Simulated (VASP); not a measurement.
Write the native input for VASP 6.6.1 that does the following.

```yaml
Task: single point
Functional: revPBE
Potentials_or_basis: VASP PAW PBE potentials, release 64 (Cr_pv)
Cutoff: 520 eV
k_mesh: 15 × 15 × 15
Occupations: fermi-dirac, width 0.1 eV
Spin: no spin polarisation
Dipole_correction: no
Further_INCAR_settings: ALGO = Normal; EDIFF = 1e-06; NBANDS = 12
```

The structure of Cr lies in POSCAR:

```
Cr
1.0
    2.3204963841      0.0000000000      0.0000000000
    0.0000000000      2.3204963841      0.0000000000
    0.0000000000      0.0000000000      2.3204963841
Cr
1
Direct
    0.0000000000      0.0000000000      0.0000000000
```

This cell differs from its parent crystal: volume scaled by 0.96.

One way to write it, as run:

INCAR

```
PREC = Accurate ; ENCUT = 520
EDIFF = 1E-6 ; ISMEAR = -1
SIGMA = 0.1 ; LREAL = False
LASPH = True ; NELM = 60
ALGO = Normal ; ISIF = 2
LWAVE = False ; LCHARG = False
GGA = RE ; NBANDS = 12
```

KPOINTS

```
regular mesh
0
Gamma
  15 15 15
```

Potentials or basis: VASP PAW PBE potentials, release 64 (Cr_pv).

The run is started by

```bash
$ cat potpaw_PBE.64/Cr_pv/POTCAR > POTCAR
$ mpirun -np 1 vasp_std > vasp.out
```

Results of the run:

The pressure is 8.6 GPa and the band gap on the k mesh is zero (band 6 reaches 11.12 eV, above the bottom of band 7 at 9.34 eV).

Caveat: the PAW data sets were made with another functional, which shifts forces and pressure a little; the run has no spin polarisation.

Wall time 11 s on 1 thread of Intel(R) Xeon(R) Platinum 8259CL CPU @ 2.50GHz (Skylake/Cascade Lake) (shared host), peak memory 0.13 GiB.
